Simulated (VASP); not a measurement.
Here is a VASP 6.6.1 calculation.

File INCAR:

```
PREC     = Accurate       # precision mode
ENCUT    = 500            # plane-wave cutoff, eV
EDIFF    = 1E-6           # SCF threshold, eV
ISMEAR   = -1             # smearing method
SIGMA    = 0.05           # smearing width, eV
LREAL    = F              # projectors in reciprocal space
LASPH    = T              # aspherical terms in the spheres
NELM     = 120            # most SCF steps
ALGO     = Normal         # electronic algorithm
ISIF     = 2              # what is computed and relaxed
LWAVE    = F              # write WAVECAR
LCHARG   = T              # write CHGCAR
GGA      = PE             # functional
LELF     = T              # ELF
LVHAR    = T            
NBANDS   = 14             # bands
GGA_COMPAT= F
```

Contents of KPOINTS:

```
Automatic mesh
0
Gamma
  14 14 14
```

Contents of POSCAR:

```
TaSi
1.0
    0.0000000000      2.5749161077      2.5749161077
    2.5749161077      0.0000000000      2.5749161077
    2.5749161077      2.5749161077      0.0000000000
Ta Si
1 1
Direct
    0.0000000000      0.0000000000      0.0000000000
    0.5000000000      0.5000000000      0.5000000000
```

Potentials or basis: VASP PAW PBE potentials, release 64 (Ta_pv, Si).

Run with:

```sh
$ cat potpaw_PBE.64/Ta_pv/POTCAR potpaw_PBE.64/Si/POTCAR > POTCAR
$ mpirun -np 1 vasp_std > vasp.out
```

(1) What does it give for the band gap on the k mesh?

(2) What does it give for the pressure?

Results:

(1) zero (an odd number of electrons rules out a gap without spin polarisation).

(2) 0.1 GPa.

Caveat: spin-orbit coupling is left out, which moves the levels of the heavy elements; an odd number of electrons without spin polarisation forces a metal; a magnetic or distorted state may lie lower.

Cost: the PBE single point behind this (2 atoms in its input) took 76 s (wall time) on one MPI rank of Intel Xeon 8481C. The host was shared with other jobs, which can slow a run.
